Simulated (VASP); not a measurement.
# CoO (rocksalt type) (Fm-3m) in VASP: electric field gradients with PBE

Aim: the electric field gradients of CoO (rocksalt type) with PBE.

Program: VASP 6.6.1. These are calculated values, not measurements. Logs are shortened: lines on timing, memory, paths and dates and some standing lists are left out, and cuts for length are marked.

## Step 1: The cell of the first run

The structure is cubic, space group Fm-3m (No. 225). The conventional cell has a = 4.190 Å, b = 4.190 Å, c = 4.190 Å, α = 90.00°, β = 90.00°, γ = 90.00°. Within 2.8 Å of Co (site symmetry m-3m) lie 6 O at 2.10 Å. O (site symmetry m-3m) has 6 Co at 2.10 Å within 2.8 Å.

## Step 2: Electric field gradients, PBE, collinear spin, ferromagnetic start (9.20 Å³/atom)

Input file INCAR:

```
SYSTEM = CoO
ALGO = Normal
EDIFF = 1E-8
ENCUT = 520
GGA = PE
GGA_COMPAT = .FALSE.
ISIF = 2
ISMEAR = -1
ISPIN = 2
LASPH = .TRUE.
LCHARG = .FALSE.
LEFG = .TRUE.
LMAXMIX = 4
LORBIT = 11
LREAL = .FALSE.
LWAVE = .FALSE.
MAGMOM = 2 0
NBANDS = 18
NELM = 200
PREC = Accurate
SIGMA = 0.08
```

Input file KPOINTS:

```
k-points
0
G
  13 13 13
  0 0 0
```

Input file POSCAR:

```
CoO
1.0
    0.0000000000      2.0950741128      2.0950741128
    2.0950741128      0.0000000000      2.0950741128
    2.0950741128      2.0950741128      0.0000000000
Co O
1 1
Direct
    0.0000000000      0.0000000000      0.0000000000
    0.5000000000      0.5000000000      0.5000000000
```

Potentials or basis: VASP PAW PBE potentials, release 64 (Co, O).

On the command line:

```sh
> cat potpaw_PBE.64/Co/POTCAR potpaw_PBE.64/O/POTCAR > POTCAR
> mpirun -np 1 vasp_std > vasp.out
```

OUTCAR:

```text
SYSTEM = CoO
   EDIFF = 1E-8
   ENCUT = 520
   GGA = PE
   ISIF = 2
   ISMEAR = -1
   ISPIN = 2
   LASPH = .TRUE.
   LORBIT = 11
   LREAL = .FALSE.
   NELM = 200
   PREC = Accurate

 ion  position               nearest neighbor table
   1  0.000  0.000  0.000-   2 2.10   2 2.10   2 2.10   2 2.10   2 2.10   2 2.10
   2  0.500  0.500  0.500-   1 2.10   1 2.10   1 2.10   1 2.10   1 2.10   1 2.10

  LATTYP: Found a face centered cubic cell.
 ALAT       =     4.1901482256

  Lattice vectors:

 A1 = (   0.0000000000,   2.0950741128,   2.0950741128)
 A2 = (   2.0950741128,   0.0000000000,   2.0950741128)
 A3 = (   2.0950741128,   2.0950741128,   0.0000000000)

Analysis of symmetry for initial positions (statically):
=====================================================================
 Subroutine PRICEL returns:
 Original cell was already a primitive cell.

 Routine SETGRP: Setting up the symmetry group for a
 face centered cubic supercell.

 Subroutine GETGRP returns: Found 48 space group operations
 (whereof 48 operations were pure point group operations)
 out of a pool of 48 trial point group operations.

The static configuration has the point symmetry O_h .

Analysis of symmetry for dynamics (positions and initial velocities):
=====================================================================
 Subroutine PRICEL returns:
 Original cell was already a primitive cell.

 Routine SETGRP: Setting up the symmetry group for a
 face centered cubic supercell.

 Subroutine GETGRP returns: Found 48 space group operations
 (whereof 48 operations were pure point group operations)
 out of a pool of 48 trial point group operations.

The dynamic configuration has the point symmetry O_h .

Analysis of structural, dynamic, and magnetic symmetry:
=====================================================================
 Subroutine PRICEL returns:
 Original cell was already a primitive cell.

 Routine SETGRP: Setting up the symmetry group for a
 face centered cubic supercell.

 Subroutine GETGRP returns: Found 48 space group operations
 (whereof 48 operations were pure point group operations)
 out of a pool of 48 trial point group operations.

[... 164 lines left out ...]
      6       5.4381      1.00000
[... 493 lines left out ...]
     17      36.1139      0.00000
     18      37.6178      0.00000

 [... further k-points ...]

 spin component 2

 k-point     1 :       0.0000    0.0000    0.0000
  band No.  band energies     occupation
      1     -11.6329      1.00000
      2       5.7339      1.00000
      3       5.7339      1.00000
      4       5.7339      1.00000
      5       7.4070      1.00000
      6       7.4071      1.00000
[... 493 lines left out ...]
     17      36.4830      0.00000
     18      38.0995      0.00000

 [... further k-points ...]

------------------------ aborting loop because EDIFF is reached ----------------------------------------

  FORCE on cell =-STRESS in cart. coord.  units (eV):
  Direction    XX          YY          ZZ          XY          YZ          ZX
  --------------------------------------------------------------------------------------
  -------------------------------------------------------------------------------------
  Total        0.7064408      0.7064408      0.7064408      0.0000000      0.0000000     -0.0000000
  in kB       61.5400953     61.5400953     61.5400953      0.0000000      0.0000000     -0.0000000
  external PRESSURE =      61.5400953 kB  Pullay stress =       0.0000000 kB

 VOLUME and BASIS-vectors are now :
 -----------------------------------------------------------------------------
  energy-cutoff  :      520.00
  volume of cell :       18.39
      direct lattice vectors                 reciprocal lattice vectors
     0.000000000  2.095074113  2.095074113    -0.238655042  0.238655042  0.238655042
     2.095074113  0.000000000  2.095074113     0.238655042 -0.238655042  0.238655042
     2.095074113  2.095074113  0.000000000     0.238655042  0.238655042 -0.238655042

 POSITION                                       TOTAL-FORCE (eV/Angst)
 -----------------------------------------------------------------------------------
      0.00000      0.00000      0.00000        -0.000000      0.000000     -0.000000
      2.09507      2.09507      2.09507         0.000000      0.000000      0.000000
 -----------------------------------------------------------------------------------
    total drift:                                0.000000     -0.000000     -0.000000

  FREE ENERGIE OF THE ION-ELECTRON SYSTEM (eV)
  ---------------------------------------------------
  free  energy   TOTEN  =       -13.0759144866 eV

  energy  without entropy=      -12.9927916158  energy(sigma->0) =      -13.03435305

 Electric field gradients (V/A^2)
---------------------------------------------------------------------
 ion       V_xx      V_yy      V_zz      V_xy      V_xz      V_yz
---------------------------------------------------------------------
   1      -0.000    -0.000     0.000     0.001     0.001     0.001
   2      -0.000     0.000     0.000    -0.002    -0.002    -0.002
---------------------------------------------------------------------

 Electric field gradients after diagonalization (V/A^2)
 (convention: |V_zz| > |V_xx| > |V_yy|)
----------------------------------------------------------------------
 ion       V_xx      V_yy      V_zz     asymmetry (V_yy - V_xx)/ V_zz
----------------------------------------------------------------------
   1      -0.001    -0.001     0.002       0.000
   2       0.002     0.002    -0.004       0.000
----------------------------------------------------------------------

           NMR quadrupolar parameters

 Cq : quadrupolar parameter    Cq=e*Q*V_zz/h
 eta: asymmetry parameters     (V_yy - V_xx)/ V_zz
 Q  : nuclear electric quadrupole moment in mb (millibarn)
----------------------------------------------------------------------
 ion       Cq(MHz)       eta       Q (mb)
----------------------------------------------------------------------
   1       0.000       0.000       1.000
   2      -0.000       0.000       1.000
----------------------------------------------------------------------

 total charge

# of ion       s       p       d       tot
------------------------------------------
    1        0.307   0.388   7.196   7.891
    2        1.558   3.441   0.000   4.998
--------------------------------------------------
tot          1.864   3.829   7.196  12.889

 magnetization (x)

# of ion       s       p       d       tot
------------------------------------------
    1        0.021   0.019   2.356   2.396
    2        0.029   0.213   0.000   0.242
--------------------------------------------------
tot          0.050   0.231   2.356   2.638
```

It took 56 s on 1 thread of Intel Xeon (Emerald Rapids), shared host; peak memory 0.18 GiB.

What came out:

```yaml
Free_energy: -13.0759 eV
Pressure: 6.2 GPa
Net_moment: 2.68 μB per cell
Site_moments: Co +2.40; O +0.24 μB
Largest_electric_field_gradient_by_atom: under 0.05 V/Å² on every atom
Valence_electrons_inside_the_program's_atomic_spheres: Co 7.89; O 5.00
```

Caveat: the cell stands under pressure; a cell with one magnetic atom can't hold antiferromagnetic order, which such compounds often take; semilocal functionals often make such compounds metallic where correlation or magnetic order opens a gap, which also shifts bond lengths. With open d or f shells a metallic result of PBE can be an artefact of self-interaction; +U or a hybrid may open a gap.
